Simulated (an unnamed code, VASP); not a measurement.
## One calculation of Ge2Sb2Te5, two programs

```
Te Sb Ge
1.0
     4.29406    0.00000    0.00000
    -2.14703    3.71877    0.00000
     0.00000    0.00000   17.10135
Te Sb Ge
5 2 2
Direct
  0.65627 0.33020 0.42106
  0.32321 0.67030 0.57955
  0.33444 0.67990 0.20353
  0.66456 0.34169 0.79798
  0.98765 0.98842 0.99874
  0.00451 0.01303 0.31980
  0.99789 0.99456 0.68060
  0.65641 0.33449 0.10159
  0.31874 0.65328 0.89705
```

Change from the starting cell: atoms moved at random, drawn with an rms of 0.05 Å.

Alike in both runs: task single point; functional PBEsol; k mesh 7 × 7 × 2; occupations fermi-dirac, width 0.05 eV; no spin polarisation.

|  | VASP | unnamed code |
| --- | --- | --- |
| version | VASP 6.6.1 | unnamed code |
| potentials or method | VASP PAW PBE potentials, release 64 (Te, Sb, Ge_d) | unnamed-code PAW |
| plane-wave cutoff (eV) | 500 | 420 |
| valence electrons in the cell | 68 | 138 |

|  | VASP | unnamed code | unnamed code less VASP |
| --- | --- | --- | --- |
| gap on the k mesh at the Fermi level (eV) | 0.21 | 0.22 | +0.012 |
| least direct gap on the mesh (eV) | 0.21 | 0.22 | +0.012 |
| pressure (GPa) | -2.3 | -2.3 | -0.03 |
| traceless stress, the component that is largest in VASP (GPa) | 0.18 | 0.18 | -0.004 |
| rms of the force components (eV/Å) | 0.113 | 0.118 | +0.0049 |

VASP's potentials were made for PBE, not for PBEsol. Atom by atom the forces differ by 0.011 eV/Å (rms over components). VASP's potentials hold 68 valence electrons a cell and the unnamed code's 138, so a difference there can come from the potentials and not from the codes.

Neither program's run includes spin-orbit coupling. Noted on the unnamed code's run: odd divisions of the mesh miss points on the zone boundary, where band edges often lie, so the gap on the mesh can be too wide.

Run times:

- unnamed code: 33 s of wall time on 4 threads of an Arm Neoverse V1, started by `dft run input.yaml --threads 4 --pin off --max-ram 11264MiB --backend cpu --events-out ev --progress --plain --runs-dir out`.

Each run was timed once on a shared host, so it is rough. A run may also have computed things that aren't shown. The unnamed code was a development build. These times show the scale of the cost.
